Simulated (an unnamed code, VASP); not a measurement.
**In2TeBr4: VASP beside the unnamed code**

```
In Te Br
1.0
     2.72921    1.57571    9.35903
    -2.72921    1.57571    9.35903
     0.00000   -3.15142    9.35903
In Te Br
2 1 4
Direct
  0.10414 0.10414 0.10414
  0.89586 0.89586 0.89586
  0.00000 0.00000 0.00000
  0.38613 0.38613 0.38613
  0.61387 0.61387 0.61387
  0.20290 0.20290 0.20290
  0.79710 0.79710 0.79710
```

Change from the starting cell: species swapped into the K4ZnP2 type (R-3m, No. 166).

Alike in both runs: functional PBE; k mesh 3 × 3 × 3; occupations gaussian, width 0.15 eV; no spin polarisation.

The unnamed code relaxed the structure, and its values are those at the end. VASP's run is a single point on that final structure, the one shown.

|  | VASP | unnamed code |
| --- | --- | --- |
| version | VASP 6.6.1 | unnamed code |
| potentials or method | VASP PAW PBE potentials, release 64 (In_d, Te, Br) | scalar-relativistic, plane waves, PAW |
| plane-wave cutoff (eV) | 500 | 420 |
| valence electrons in the cell | 60 | 70 |

|  | VASP | unnamed code | unnamed code less VASP |
| --- | --- | --- | --- |
| gap on the k mesh at the Fermi level (eV) | none | none | - |
| pressure (GPa) | -0.2 | -0.2 | +0.01 |
| rms of the force components (eV/Å) | 0.029 | 0.026 | -0.0032 |

A gap of «none» marks a metal or a gap that the smearing closes. VASP's potentials hold 60 valence electrons a cell and the unnamed code's 70, so a difference there can come from the potentials and not from the codes.

The k mesh is coarse, so the values compare programs but aren't converged. Neither program's run includes spin-orbit coupling.

Run times:

|  | VASP | unnamed code |
| --- | --- | --- |
| wall time | not given | 135 s |
| run on | 1 core | 1 thread |
| processor | Intel Xeon 8259CL | AMD EPYC (Zen 3) |
| launch command | `mpirun -np 1 vasp_std > vasp.out` | `dft run input.yaml --threads 1 --pin off --max-ram 2560MiB --backend cpu --events-out ev --progress --plain --runs-dir out` |

Each run was timed once on a shared host, so it is rough. The unnamed code's time covers its whole relaxation, of 8 steps. The unnamed code was a development build.
